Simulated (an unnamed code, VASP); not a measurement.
Al2Cu in VASP and in the unnamed code

File INCAR:

```
PREC = Accurate
ENCUT = 520
EDIFF = 1E-7
ISMEAR = 0
SIGMA = 0.15
LREAL = False
LASPH = True
NELM = 80
ALGO = Fast
ISIF = 2
LWAVE = False
LCHARG = False
GGA = PE
NBANDS = 26
```

KPOINTS

```
Automatic mesh
0
Gamma
  10 10 10
```

POSCAR

```
Al2Cu
1.0
   -3.0867000000      3.0867000000      2.4168500000
    3.0867000000     -3.0867000000      2.4168500000
    3.0867000000      3.0867000000     -2.4168500000
Al Cu
4 2
Direct
    0.1587211657      0.6587211657      0.8174423314
    0.6587211657      0.8412788343      0.5000000000
    0.8412788343      0.3412788343      0.1825576686
    0.3412788343      0.1587211657      0.5000000000
    0.7500000000      0.7500000000      0.0000000000
    0.2500000000      0.2500000000      0.0000000000
```

Input for the unnamed code:

```yaml
crystal:
  lattice:
    - [-3.0867, 3.0867, 2.41685]
    - [3.0867, -3.0867, 2.41685]
    - [3.0867, 3.0867, -2.41685]
  atoms:
    - { symbol: Al, position: [0.1587211657, 0.6587211657, 0.8174423314] }
    - { symbol: Al, position: [0.6587211657, 0.8412788343, 0.5] }
    - { symbol: Al, position: [0.8412788343, 0.3412788343, 0.1825576686] }
    - { symbol: Al, position: [0.3412788343, 0.1587211657, 0.5] }
    - { symbol: Cu, position: [0.75, 0.75, 0.0] }
    - { symbol: Cu, position: [0.25, 0.25, 0.0] }
basis:
  ecutwfc: 520.0
kpoints:
  mp_grid: { grid: [10, 10, 10] }
hamiltonian:
  xc: pbe
  pseudopotentials: { kind: paw, paw: { folder: soft_1 } }
scf:
  occupations: { method: gaussian, width: 0.15 }
output:
  forces: true
  stress: true
  eigenvalues: true
```

Alike in both runs: task single point; functional PBE; k mesh 10 × 10 × 10; occupations gaussian, width 0.15 eV; no spin polarisation.

|  | VASP | unnamed code |
| --- | --- | --- |
| version | VASP 6.6.1 | unnamed code |
| potentials or method | VASP PAW PBE potentials, release 64 (Al, Cu) | scalar-relativistic, plane waves, PAW |
| plane-wave cutoff (eV) | 520 | 520 |
| valence electrons in the cell | 34 | 50 |

The unnamed code gave:

- gap on the k mesh at the Fermi level (eV): none
- pressure (GPa): -2.7
- traceless stress, the component that is largest in VASP (GPa): 2.48
- rms of the force components (eV/Å): 0.028

Problem. Which values does VASP return?

Solution. gap on the k mesh at the Fermi level (eV): none; pressure (GPa): -2.5; traceless stress, the component that is largest in VASP (GPa): 2.51; rms of the force components (eV/Å): 0.030.

Atom by atom the forces differ by 0.002 eV/Å (rms over components). A gap of «none» marks a metal or a gap that the smearing closes. With one functional, cell and mesh, what is left measures potentials, basis and numerics. VASP's potentials hold 34 valence electrons a cell and the unnamed code's 50, so a difference there can come from the potentials and not from the codes.

Time and hardware:

|  | VASP | unnamed code |
| --- | --- | --- |
| wall time | not given | 3.7 s |
| run on | 1 core | 4 threads |
| processor | Intel Xeon Platinum 8488C (Sapphire Rapids) | Intel Xeon 6975P-C (Granite Rapids) |
| launch command | `mpirun -np 1 vasp_std > vasp.out` | `dft run input.yaml --threads 4 --pin off --max-ram 8192MiB --backend cpu --events-out ev --progress --plain --runs-dir out` |

Each run was timed once on a host shared with other jobs, which can slow it. A time includes anything else that the run computed. The unnamed code was a development build.
